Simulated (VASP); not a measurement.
Input of a VASP 6.6.1 run:

INCAR

```
PREC = Accurate
ENCUT = 500
EDIFF = 1E-6
ISMEAR = 0
SIGMA = 0.02
LREAL = F
LASPH = T
NELM = 120
ALGO = Normal
ISIF = 2
LWAVE = F
LCHARG = F
GGA = PE
NBANDS = 16
GGA_COMPAT = F
```

KPOINTS

```
Automatic mesh
0
Gamma
  10 10 10
```

The input POSCAR:

```
CdTe
1.0
    0.0000000000      3.3092551076      3.3092551076
    3.3092551076      0.0000000000      3.3092551076
    3.3092551076      3.3092551076      0.0000000000
Cd Te
1 1
Direct
    0.0000000000      0.0000000000      0.0000000000
    0.2500000000      0.2500000000      0.2500000000
```

Potentials or basis: VASP PAW PBE potentials, release 64 (Cd, Te).

Run with:

```sh
$ cat potpaw_PBE.64/Cd/POTCAR potpaw_PBE.64/Te/POTCAR > POTCAR
$ mpirun -np 1 vasp_std > vasp.out
```

**Question.** Predict the pressure.

**Answer.** 0.1 GPa.

**Question.** What does it give for the band gap on the k mesh?

**Answer.** 0.58 eV.

Caveat: semilocal functionals underestimate gaps, and a narrow one can read as zero; spin-orbit coupling is left out, which moves the levels of the heavy elements.

The PBE single point behind this (2 atoms in its input) took 31 s (wall time) on one MPI rank of Intel Xeon 8481C. The host was shared, so the time is rough.
